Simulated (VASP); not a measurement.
# Cs (Im-3m) in VASP: single point with PBE

Aim: the single point of Cs with PBE.

Program: VASP 6.6.1. These are calculated values, not measurements. Logs are shortened: lines on timing, memory, paths and dates and some standing lists are left out, and cuts for length are marked.

## Step 1: The cell of the first run

The structure is cubic, space group Im-3m (No. 229). The conventional cell has a = 6.005 Å, b = 6.005 Å, c = 6.005 Å, α = 90.00°, β = 90.00°, γ = 90.00°.

## Step 2: Single point, PBE, collinear spin

The input, INCAR:

```
SYSTEM = Cs
PREC = Accurate
ENCUT = 500
EDIFF = 1E-6
ISMEAR = 1
SIGMA = 0.0793
LREAL = .FALSE.
LASPH = .TRUE.
NELM = 200
ALGO = Normal
ISIF = 2
LWAVE = .FALSE.
LCHARG = .FALSE.
ISPIN = 2
MAGMOM = -0.13
LORBIT = 11
GGA = PE
NBANDS = 14
GGA_COMPAT = .FALSE.
```

The input, KPOINTS:

```
Automatic mesh
0
G
  6 6 6
  0 0 0
```

The input, POSCAR:

```
Cs
1.0
   -3.0026986500      3.0026986500      3.0026986500
    3.0026986500     -3.0026986500      3.0026986500
    3.0026986500      3.0026986500     -3.0026986500
Cs
1
Direct
    0.0000000000      0.0000000000      0.0000000000
```

Potentials or basis: VASP PAW PBE potentials, release 64 (Cs_sv).

Started as:

```
> cat potpaw_PBE.64/Cs_sv/POTCAR > POTCAR
> mpirun -np 1 vasp_std > vasp.out
```

OUTCAR:

```text
SYSTEM = Cs
   PREC = Accurate
   ENCUT = 500
   EDIFF = 1E-6
   ISMEAR = 1
   LREAL = .FALSE.
   LASPH = .TRUE.
   NELM = 200
   ISIF = 2
   ISPIN = 2
   LORBIT = 11
   GGA = PE

 ion  position               nearest neighbor table
   1  0.000  0.000  0.000-

  LATTYP: Found a body centered cubic cell.
 ALAT       =     6.0053973000

  Lattice vectors:

 A1 = (  -3.0026986500,   3.0026986500,   3.0026986500)
 A2 = (   3.0026986500,  -3.0026986500,   3.0026986500)
 A3 = (   3.0026986500,   3.0026986500,  -3.0026986500)

Analysis of symmetry for initial positions (statically):
=====================================================================
 Subroutine PRICEL returns:
 Original cell was already a primitive cell.

 Routine SETGRP: Setting up the symmetry group for a
 body centered cubic supercell.

 Subroutine GETGRP returns: Found 48 space group operations
 (whereof 48 operations were pure point group operations)
 out of a pool of 48 trial point group operations.

The static configuration has the point symmetry O_h .

Analysis of symmetry for dynamics (positions and initial velocities):
=====================================================================
 Subroutine PRICEL returns:
 Original cell was already a primitive cell.

 Routine SETGRP: Setting up the symmetry group for a
 body centered cubic supercell.

 Subroutine GETGRP returns: Found 48 space group operations
 (whereof 48 operations were pure point group operations)
 out of a pool of 48 trial point group operations.

The dynamic configuration has the point symmetry O_h .

Analysis of structural, dynamic, and magnetic symmetry:
=====================================================================
 Subroutine PRICEL returns:
 Original cell was already a primitive cell.

 Routine SETGRP: Setting up the symmetry group for a
 body centered cubic supercell.

 Subroutine GETGRP returns: Found 48 space group operations
 (whereof 48 operations were pure point group operations)
 out of a pool of 48 trial point group operations.

The overall configuration has the point symmetry O_h .

 Subroutine INISYM returns: Found 48 space group operations
 (whereof 48 operations are pure point group operations),
 and found     1 'primitive' translations

----------------------------------------------------------------------------------------

                                     Primitive cell

  volume of cell :     108.2917

  direct lattice vectors                    reciprocal lattice vectors
    -3.002698650  3.002698650  3.002698650     0.000000000  0.166516876  0.166516876
     3.002698650 -3.002698650  3.002698650     0.166516876  0.000000000  0.166516876
     3.002698650  3.002698650 -3.002698650     0.166516876  0.166516876  0.000000000

  length of vectors
     5.200826622  5.200826622  5.200826622     0.235490425  0.235490425  0.235490425

  position of ions in fractional coordinates (direct lattice)
     0.000000000  0.000000000  0.000000000

  ion indices of the primitive-cell ions
   primitive index   ion index
                 1           1

----------------------------------------------------------------------------------------

 KPOINTS: Automatic mesh

Automatic generation of k-mesh.
 Grid dimensions read from file:
 generate k-points for:    6    6    6

 Generating k-lattice:

  Cartesian coordinates                     Fractional coordinates (reciprocal lattice)
     0.000000000  0.027752813  0.027752813     0.166666667  0.000000000  0.000000000
     0.027752813  0.000000000  0.027752813     0.000000000  0.166666667  0.000000000
     0.027752813  0.027752813  0.000000000     0.000000000  0.000000000  0.166666667

  Length of vectors
     0.039248404  0.039248404  0.039248404

  Shift w.r.t. Gamma in fractional coordinates (k-lattice)
     0.000000000  0.000000000  0.000000000

 Subroutine IBZKPT returns following result:
 ===========================================

 Found     16 irreducible k-points:

 Following reciprocal coordinates:
            Coordinates               Weight
  0.000000  0.000000  0.000000      1.000000
  0.166667  0.000000  0.000000     12.000000
  0.333333  0.000000  0.000000     12.000000
  0.500000  0.000000  0.000000      6.000000
  0.166667  0.166667  0.000000     24.000000
  0.333333  0.166667 -0.000000     48.000000
[... 8 lines left out ...]
  0.500000  0.500000  0.333333     12.000000
  0.500000  0.500000  0.500000      1.000000
   k-points           NKPTS =     16   k-points in BZ     NKDIM =     16   number of bands    NBANDS=     14
   number of dos      NEDOS =    301   number of ions     NIONS =      1
   total plane-waves  NPLWV =  64000
   dimension x,y,z NGX =    40 NGY =   40 NGZ =   40
   dimension x,y,z NGXF=    80 NGYF=   80 NGZF=   80
   ions per type =               1
   NGX,Y,Z   is equivalent  to a cutoff of  12.79, 12.79, 12.79 a.u.
   NGXF,Y,Z  is equivalent  to a cutoff of  25.57, 25.57, 25.57 a.u.
 SYSTEM =  Cs
   PREC   = accura    normal or accurate (medium, high low for compatibility)
   ISTART =      0    job   : 0-new  1-cont  2-samecut
   ICHARG =      2    charge: 1-file 2-atom 10-const
   ISPIN  =      2    spin polarized calculation?
   LNONCOLLINEAR =      F non collinear calculations
   LSORBIT =      F    spin-orbit coupling
   LASPH  =      T    aspherical Exc in radial PAW
   ENCUT  =  500.0 eV  36.75 Ry    6.06 a.u.   9.48  9.48  9.48*2*pi/ulx,y,z
   NELM   =    200;   NELMIN=  2; NELMDL= -5     # of ELM steps
   EDIFF  = 0.1E-05   stopping-criterion for ELM
   LREAL  =      F    real-space projection
   EDIFFG = 0.1E-04   stopping-criterion for IOM
   NSW    =      0    number of steps for IOM
   IBRION =     -1    ionic relax: 0-MD 1-quasi-New 2-CG
   NFREE  =      0    steps in history (QN), initial steepest desc. (CG)
   ISIF   =      2    stress and relaxation
   ISYM   =      2    0-nonsym 1-usesym 2-fastsym
   POTIM  = 0.5000    time-step for ionic-motion
   TEBEG  =    0.0;   TEEND  =   0.0 temperature during run
   PSTRESS=    0.0 pullay stress
   NELECT =       9.0000    total number of electrons
   NUPDOWN=      -1.0000    fix difference up-down
   EMIN   =  10.00;   EMAX   =-10.00  energy-range for DOS
   EFERMI =   0.00;   METHOD = LEGACY
   ISMEAR =     1;   SIGMA  =   0.08  broadening in eV -4-tet -1-fermi 0-gaus
   EFERMI_NEDOS =   21; number of points for ismear=-14 and -15
   IALGO  =     38    algorithm
   IMIX   =      4    mixing-type and parameters
     AMIX     =   0.40;   BMIX     =  1.00
     AMIX_MAG =   1.60;   BMIX_MAG =  1.00
  volume/ion in A,a.u.               =     108.29       730.79
  Fermi-wavevector in a.u.,A,eV,Ry     =   0.714426  1.350069  6.944475  0.510405
  Thomas-Fermi vector in A             =   1.802323
   LORBIT       =     11    0 simple, 1 ext, 2 COOP (PROOUT), +10 PAW based schemes
   GGA     = PE    functional components
   LHFCALC =     F    Hartree Fock is set to
   AEXX    =    0.0000 exact exchange contribution
   IVDW    =     0    specifies the selected vdW correction
   LEPSILON=     F    determine dielectric tensor
   LRPA    =     F    only Hartree local field effects (RPA)
 spin polarized calculation
 Methfessel and Paxton  Order N= 1 SIGMA  =   0.08
  energy-cutoff  :      500.00
  volume of cell :      108.29
 maximum number of plane-waves:      2767
 NGX is ok and might be reduce to    40

 number of electron       8.9999998 magnetization      -0.2706069

 Free energy of the ion-electron system (eV)
  ---------------------------------------------------
  ext. energy  EPLUGINS =         0.00000000
  ---------------------------------------------------
  free energy    TOTEN  =        -0.83696328 eV

  energy without entropy =       -0.83693806  energy(sigma->0) =       -0.83695487

 E-fermi :   0.5700     XC(G=0):  -5.5556

 val. band max:        0.5214025013   @ k =   0.3333   0.1667  -0.0000
 cond. band min:       0.6441300278   @ k =   0.1667   0.1667   0.1667
 fundamental gap:      0.1227275264
 Fermi energy:         0.5700146023

 spin component 1

 k-point     1 :       0.0000    0.0000    0.0000
  band No.  band energies     occupation
      1     -23.2075      1.00000
      2      -9.9384      1.00000
      3      -9.9384      1.00000
      4      -9.9384      1.00000
      5      -1.0012      1.00000
      6       3.1834      0.00000
      7       3.1834      0.00000
      8       3.1834      0.00000
      9       4.0814      0.00000
     10       4.0814      0.00000
     11       6.3500      0.00000
     12       6.3500      0.00000
     13       6.3500      0.00000
     14       9.5855      0.00000
[... 239 lines left out ...]
 k-point    16 :       0.5000    0.5000    0.5000
  band No.  band energies     occupation
      1     -23.1917      1.00000
      2     -10.0560      1.00000
      3     -10.0560      1.00000
      4     -10.0560      1.00000
      5       1.3192     -0.00000
      6       1.3192     -0.00000
      7       3.9140      0.00000
      8       3.9140      0.00000
      9       3.9140      0.00000
     10       5.2100      0.00000
     11       5.2100      0.00000
     12       5.2100      0.00000
     13       5.3975      0.00000
     14       9.2456      0.00000
 Fermi energy:         0.5700146023

 spin component 2

 k-point     1 :       0.0000    0.0000    0.0000
  band No.  band energies     occupation
      1     -23.2273      1.00000
      2      -9.9618      1.00000
      3      -9.9618      1.00000
      4      -9.9618      1.00000
      5      -1.2508      1.00000
      6       3.0849      0.00000
      7       3.0849      0.00000
      8       3.0849      0.00000
      9       3.9946      0.00000
     10       3.9946      0.00000
     11       6.0151      0.00000
     12       6.0151      0.00000
     13       6.0151      0.00000
     14       9.5063      0.00000
[... 239 lines left out ...]
 k-point    16 :       0.5000    0.5000    0.5000
  band No.  band energies     occupation
      1     -23.2113      1.00000
      2     -10.0822      1.00000
      3     -10.0822      1.00000
      4     -10.0822      1.00000
      5       1.0977     -0.00000
      6       1.0977     -0.00000
      7       3.6534      0.00000
      8       3.6534      0.00000
      9       3.6534      0.00000
     10       5.1740      0.00000
     11       5.1740      0.00000
     12       5.1740      0.00000
     13       5.3518      0.00000
     14       9.0521      0.00000

------------------------ aborting loop because EDIFF is reached ----------------------------------------

  FORCE on cell =-STRESS in cart. coord.  units (eV):
  Direction    XX          YY          ZZ          XY          YZ          ZX
  --------------------------------------------------------------------------------------
  -------------------------------------------------------------------------------------
  Total        0.1014820      0.1014820      0.1014820      0.0000000     -0.0000000      0.0000000
  in kB        1.5014271      1.5014271      1.5014271      0.0000000     -0.0000000      0.0000000
  external PRESSURE =       1.5014271 kB  Pullay stress =       0.0000000 kB

 VOLUME and BASIS-vectors are now :
 -----------------------------------------------------------------------------
  energy-cutoff  :      500.00
  volume of cell :      108.29
      direct lattice vectors                 reciprocal lattice vectors
    -3.002698650  3.002698650  3.002698650     0.000000000  0.166516876  0.166516876
     3.002698650 -3.002698650  3.002698650     0.166516876  0.000000000  0.166516876
     3.002698650  3.002698650 -3.002698650     0.166516876  0.166516876  0.000000000

 POSITION                                       TOTAL-FORCE (eV/Angst)
 -----------------------------------------------------------------------------------
      0.00000      0.00000      0.00000         0.000000      0.000000      0.000000
 -----------------------------------------------------------------------------------
    total drift:                               -0.000000      0.000000     -0.000000

  FREE ENERGIE OF THE ION-ELECTRON SYSTEM (eV)
  ---------------------------------------------------
  free  energy   TOTEN  =        -0.8369632787 eV

  energy  without entropy=       -0.8369380605  energy(sigma->0) =       -0.83695487

 total charge

# of ion       s       p       d       tot
------------------------------------------
    1        1.856   4.679   0.011   6.546

 magnetization (x)

# of ion       s       p       d       tot
------------------------------------------
    1       -0.006  -0.006  -0.007  -0.019
```

It took 79 s on 1 thread of Intel Xeon 8481C, shared host; peak memory 0.28 GiB.

Results:

```yaml
Free_energy: -0.8370 eV
Pressure: 0.2 GPa
Net_moment: -0.27 μB per cell
Valence_electrons_inside_the_program's_atomic_spheres: Cs 6.55
```

Caveat: spin-orbit coupling is left out, which moves the levels of the heavy elements.
